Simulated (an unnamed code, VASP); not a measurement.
# One calculation of SnSe, two programs

```xyz
2
Lattice="0.0000 3.0100 3.0702 3.0100 0.0000 3.0702 3.0100 3.0100 0.0000" Properties=species:S:1:pos:R:3 pbc="T T T"
Sn    0.0000    0.0000    0.0000
Se    3.0100    3.0100    3.0702
```

Change from the starting cell: zz strain of +2 %, crystal datasets.

Alike in both runs: task electric field gradients; functional PBEsol; k mesh 7 × 7 × 7; occupations fermi-dirac, width 0.01 eV; no spin polarisation.

|  | VASP | unnamed code |
| --- | --- | --- |
| version | VASP 6.6.1 | unnamed code |
| potentials or method | VASP PAW PBE potentials, release 64 (Sn_d, Se), cutoff 400 eV | all-electron PAW with datasets made for the crystal, scalar-relativistic |

The unnamed code gave:

| Item | Value |
| --- | --- |
| gap on the k mesh at the Fermi level (eV) | 0.67 |
| pressure (GPa) | -2.7 |
| traceless stress, the component that is largest in VASP (GPa) | -1.31 |
| size of Vzz on the site where it differs most (V/Å²) | 27.7 |

What did VASP give for the same quantities?

gap on the k mesh at the Fermi level (eV): 0.67; pressure (GPa): -2.8; traceless stress, the component that is largest in VASP (GPa): -1.32; size of Vzz on the site where it differs most (V/Å²): 26.4.

VASP's potentials were made for PBE, not for PBEsol. The unnamed code ran all-electron here, and VASP with PAW potentials.

Cost of the runs:

- unnamed code: 4.7 s of wall time on 1 thread of an Arm Neoverse V2, started by `dft run input.yaml --threads 1 --pin off --max-ram 3072MiB --backend cpu --events-out ev --progress --plain --runs-dir out`.

Each run was timed once on a shared host, so it is rough. A run may also have computed things that aren't shown. The unnamed code was a development build.
